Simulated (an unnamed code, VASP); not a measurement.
## Two plane-wave programs on Ni2Cl

```xyz
6
Lattice="0.0000 3.5954 3.5954 3.5954 0.0000 3.5954 3.5954 3.5954 0.0000" Properties=species:S:1:pos:R:3 pbc="T T T"
Ni    4.4943    4.4943    4.4943
Ni    4.4943    2.6966    2.6966
Ni    2.6966    2.6966    4.4943
Ni    2.6966    4.4943    2.6966
Cl    0.0000    0.0000    0.0000
Cl    1.7977    1.7977    1.7977
```

Alike in both runs: task single point; functional PBE; k mesh 4 × 4 × 4; no spin polarisation.

```csv
,VASP,unnamed code
version,VASP 6.6.1,unnamed code
potentials or method,"VASP PAW PBE potentials, release 64 (Ni, Cl)",PAW plane waves
plane-wave cutoff (eV),600,420
occupations,"fermi-dirac, width 0.1 eV",fermi-dirac
valence electrons in the cell,54,86
```

```csv
,VASP,unnamed code,unnamed code less VASP
gap on the k mesh at the Fermi level (eV),none,none,-
pressure (GPa),-5.5,-5.5,-0.03
```

A gap of «none» marks a metal or a gap that the smearing closes. VASP's potentials hold 54 valence electrons a cell and the unnamed code's 86, so a difference there can come from the potentials and not from the codes.

The k mesh is coarse, so the values compare programs but aren't converged.

Cost of the runs:

|  | VASP | unnamed code |
| --- | --- | --- |
| wall time | not given | 2.3 s |
| run on | 1 core | 1 thread |
| processor | Intel Xeon 8259CL | Arm Neoverse V2 |
| launch command | `mpirun -np 1 vasp_std > vasp.out` | `dft run input.yaml --threads 1 --pin off --max-ram 2560MiB --backend cpu --events-out ev --progress --plain --runs-dir out` |

Each run was timed once on a shared host, so it is rough. A run may also have computed things that aren't shown. The unnamed code was a development build.
